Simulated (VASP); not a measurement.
A run of VASP 6.6.1 is set up as follows.

POSCAR

```
BeH2O2
1.0
    4.5336000000     -0.0906720000     -0.0906720000
   -0.0925100000      4.6255000000     -0.0925100000
   -0.1407680000     -0.1407680000      7.0384000000
Be H O
4 8 8
Direct
    0.0364798067      0.7002019792      0.6260597783
    0.4635201933      0.2997980208      0.1260597783
    0.5364798067      0.7997980208      0.3739402217
    0.9635201933      0.2002019792      0.8739402217
    0.2726927173      0.0931750884      0.5686851651
    0.2273072827      0.9068249116      0.0686851651
    0.7726927173      0.4068249116      0.4313148349
    0.7273072827      0.5931750884      0.9313148349
    0.3531494969      0.4245371716      0.7819456212
    0.1468505031      0.5754628284      0.2819456212
    0.8531494969      0.0754628284      0.2180543788
    0.6468505031      0.9245371716      0.7180543788
    0.1824436033      0.1102862825      0.0495002097
    0.3175563967      0.8897137175      0.5495002097
    0.6824436033      0.3897137175      0.9504997903
    0.8175563967      0.6102862825      0.4504997903
    0.1557047981      0.4080398226      0.7286911842
    0.3442952019      0.5919601774      0.2286911842
    0.6557047981      0.0919601774      0.2713088158
    0.8442952019      0.9080398226      0.7713088158
```

The input INCAR.step1:

```
SYSTEM = BeH2O2
PREC = Accurate
ENCUT = 520
ISMEAR = -1
SIGMA = 0.02
LREAL = Auto
LASPH = .True.
NELM = 80
NBANDS = 48
GGA = PE
ALGO = Normal
EDIFF = 1E-4
LWAVE = .True.
LCHARG = .False.
```

File INCAR.step2:

```
SYSTEM = BeH2O2
PREC = Accurate
ENCUT = 520
EDIFF = 1E-8
ISMEAR = -1
SIGMA = 0.02
LREAL = Auto
LASPH = .True.
NELM = 80
ALGO = Normal
ISIF = 2
LWAVE = .False.
LCHARG = .False.
METAGGA = R2SCAN
LMIXTAU = .True.
LEFG = .True.
NBANDS = 48
ISTART = 1
```

Contents of KPOINTS:

```
Automatic mesh
0
Gamma
  5 5 3
  0 0 0
```

Potentials or basis: VASP PAW PBE potentials, release 64 (Be, H, O).

Launch:

```bash
$ cat potpaw_PBE.64/Be/POTCAR potpaw_PBE.64/H/POTCAR potpaw_PBE.64/O/POTCAR > POTCAR
$ cp INCAR.step1 INCAR
$ mpirun -np 1 vasp_std > vasp.out
$ cp INCAR.step2 INCAR
$ mpirun -np 1 vasp_std > vasp.out
```

Predict the band gap on the k mesh.

6.03 eV.

What does it give for the largest force?

1.198 eV/Å.

Forces in eV/Å, atoms in the order of the input:
```
Be   0.202 -0.016  0.370
Be   0.366  0.203  0.056
Be   0.274  0.263  0.326
Be   0.021  0.371  0.113
H    0.025  0.009  0.032
H   -0.243  0.353 -0.192
H   -0.309 -0.799 -0.280
H    0.077  0.175 -0.020
H    0.939  0.089  0.363
H    0.319 -0.100 -0.275
H   -0.494  0.058  0.230
H   -0.578 -0.128 -0.397
O   -0.115 -0.650  0.096
O    0.296  0.182  0.066
O    0.145 -0.290  0.222
O   -0.112  0.789 -0.170
O   -1.156  0.162 -0.270
O   -0.693 -0.251 -0.148
O    0.619  0.024 -0.171
O    0.419 -0.445  0.047
```

Caveat: the cell differs from its parent crystal (equal xy, yz and zx shear strains of -4 %); without QUAD_EFG the Cq values of the log hold for a quadrupole moment of 1 mb, not for the nuclei; the PAW data sets were made with another functional, which shifts forces and pressure a little. A k mesh can miss the band edges.

The VASP run behind this (20 atoms in its input) took 9.5 min (wall time) on one MPI rank of Intel Xeon 6975P-C (Granite Rapids). The host was shared with other jobs, which can slow a run.
